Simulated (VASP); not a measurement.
K3Ge:

```
CELL_PARAMETERS angstrom
0.00000 4.31101 4.31101
4.31101 0.00000 4.31101
4.31101 4.31101 0.00000
ATOMIC_POSITIONS crystal
Ge 0.00000 0.00000 0.00000
K 0.50000 0.50000 0.50000
K 0.75000 0.75000 0.75000
K 0.25000 0.25000 0.25000
```

- Program: VASP 6.6.1
- Task: relaxation of cell and atoms
- Functional: PBEsol
- Potentials or basis: VASP PAW PBE potentials, release 64 (Ge_d, K_sv)
- Cutoff: 600 eV
- k mesh: 6 × 6 × 6
- Occupations: fermi-dirac, width 0.05 eV
- Spin: no spin polarisation

At the start: pressure -0.6 GPa; volume 40.06 Å³/atom.

Task: Where does the relaxation end?

Result: Over 4 steps the energy falls by 4.6 meV/atom and the volume is 37.57 Å³/atom (-6.2 %); space group Fm-3m (No. 225, to 0.1 Å) before and after.

Step by step:
```tsv
step	energy change (eV)	largest force (eV/Å)	pressure (GPa)	volume (Å³)
1	0.0000	0.0000	-0.55	160.24
2	-0.0094	0.0000	-0.39	157.06
3	-0.0178	0.0000	-0.09	151.72
4	-0.0182	0.0000	-0.01	150.30
```

Final structure:
```xyz
4
Lattice="0.0000 4.2199 4.2199 4.2199 0.0000 4.2199 4.2199 4.2199 0.0000" Properties=species:S:1:pos:R:3 pbc="T T T"
Ge    8.4399    8.4399    8.4399
K     4.2199    4.2199    4.2199
K     6.3299    6.3299    6.3299
K     2.1100    2.1100    2.1100
```

Caveat: the PAW data sets were made with another functional, which shifts forces and pressure a little.

The PBEsol cell relaxation behind this (4 atoms in its input) took 8.3 min (wall time) on one MPI rank of Intel Xeon Platinum 8175M (Skylake/Cascade Lake). Launch command: `mpirun -np 1 vasp_std > vasp.out`. The host was shared, so the time is rough.
